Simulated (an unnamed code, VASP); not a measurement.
# One calculation of RbNa2, two programs

```
CELL_PARAMETERS angstrom
2.16257 1.24856 9.93838
-2.16257 1.24856 9.93838
0.00000 -2.49712 9.93838
ATOMIC_POSITIONS crystal
Rb 0.00000 0.00000 0.00000
Na 0.21281 0.21281 0.21281
Na 0.78719 0.78719 0.78719
```

Change from the starting cell: species swapped into the Dy2C type (R-3m, No. 166).

Alike in both runs: functional PBE; k mesh 12 × 12 × 12; occupations gaussian, width 0.1 eV; no spin polarisation.

The unnamed code relaxed the structure, and its values are those at the end. VASP's run is a single point on that final structure, the one shown.

|  | VASP | unnamed code |
| --- | --- | --- |
| version | VASP 6.6.1 | unnamed code |
| potentials or method | VASP PAW PBE potentials, release 64 (Rb_sv, Na_pv) | scalar-relativistic, plane waves, PAW |
| plane-wave cutoff (eV) | 520 | 420 |
| valence electrons in the cell | 23 | 27 |

```tsv
	VASP	unnamed code	unnamed code less VASP
gap on the k mesh at the Fermi level (eV)	none	none	-
pressure (GPa)	0.0	0.0	+0.01
```

A gap of «none» marks a metal or a gap that the smearing closes. The functional is the same, so the differences come from potentials, cutoffs and numerics. VASP's potentials hold 23 valence electrons a cell and the unnamed code's 27, so a difference there can come from the potentials and not from the codes.

Cost of the runs:

|  | unnamed code | VASP |
| --- | --- | --- |
| wall time | 5.2 min | not given |
| run on | 1 thread | 1 core |
| processor | Arm Neoverse N1 | Intel Xeon 6975P-C (Granite Rapids) |
| launch command | `dft run input.yaml --threads 1 --pin off --max-ram 2560MiB --backend cpu --events-out ev --progress --plain --runs-dir out` | `mpirun -np 1 vasp_std > vasp.out` |

Each time is that of a single run on a host shared with other jobs, which can slow it. The unnamed code's time covers its whole relaxation, of 6 steps. The unnamed code was a development build. These times show the scale of the cost.
